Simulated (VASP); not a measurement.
Input of a VASP 6.6.1 run:

Contents of POSCAR:

```
CsI
1.0
    6.6352541563      0.0000000000      0.0000000000
   -3.3176270782      5.7462986600      0.0000000000
    0.0000000000      0.0000000000      7.7314368130
Cs I
2 2
Direct
    0.3333333333      0.6666666667      0.2500000000
    0.6666666667      0.3333333333      0.7500000000
    0.6666666667      0.3333333333      0.2500000000
    0.3333333333      0.6666666667      0.7500000000
```

INCAR.step1

```
SYSTEM = CsI
PREC = Accurate
ENCUT = 400
EDIFF = 1E-5
ISMEAR = 0
SIGMA = 0.01
LREAL = .False.
LASPH = .True.
NELM = 120
ALGO = Normal
ISIF = 2
LWAVE = .True.
GGA = PE
NBANDS = 24
GGA_COMPAT = .False.
```

Contents of INCAR.step2:

```
SYSTEM = CsI
PREC = Accurate
ENCUT = 400
EDIFF = 1E-6
ISMEAR = 0
SIGMA = 0.01
LREAL = .False.
LASPH = .True.
NELM = 120
ALGO = Normal
ISIF = 2
LWAVE = .False.
LCHARG = .True.
GGA = PE
LHFCALC = .True.
HFSCREEN = 0.2079
PRECFOCK = Normal
LELF = .True.
LVHAR = .True.
ISTART = 1
NBANDS = 24
GGA_COMPAT = .False.
```

Contents of KPOINTS:

```
regular mesh
0
Gamma
  3 3 2
  0 0 0
```

Potentials or basis: VASP PAW PBE potentials, release 64 (Cs_sv, I).

Run with:

```sh
$ cat potpaw_PBE.64/Cs_sv/POTCAR potpaw_PBE.64/I/POTCAR > POTCAR
$ cp INCAR.step1 INCAR
$ mpirun -np 1 vasp_std > vasp.out
$ cp INCAR.step2 INCAR
$ mpirun -np 1 vasp_std > vasp.out
```

Q: Estimate the pressure.

A: 0.0 GPa.

Q: What does it give for the band gap on the k mesh?

A: 4.66 eV.

Stress tensor (GPa, compression positive):
```
0.00 0.00 0.00
0.00 0.00 0.00
0.00 0.00 0.12
```

Caveat: the PAW data sets were made with another functional, which shifts forces and pressure a little; spin-orbit coupling is left out, which moves the levels of the heavy elements.

The HSE06 single point behind this (4 atoms in its input) took 20 min (wall time) on one MPI rank of AMD EPYC 7R13 (Zen 3). The host was shared with other jobs.
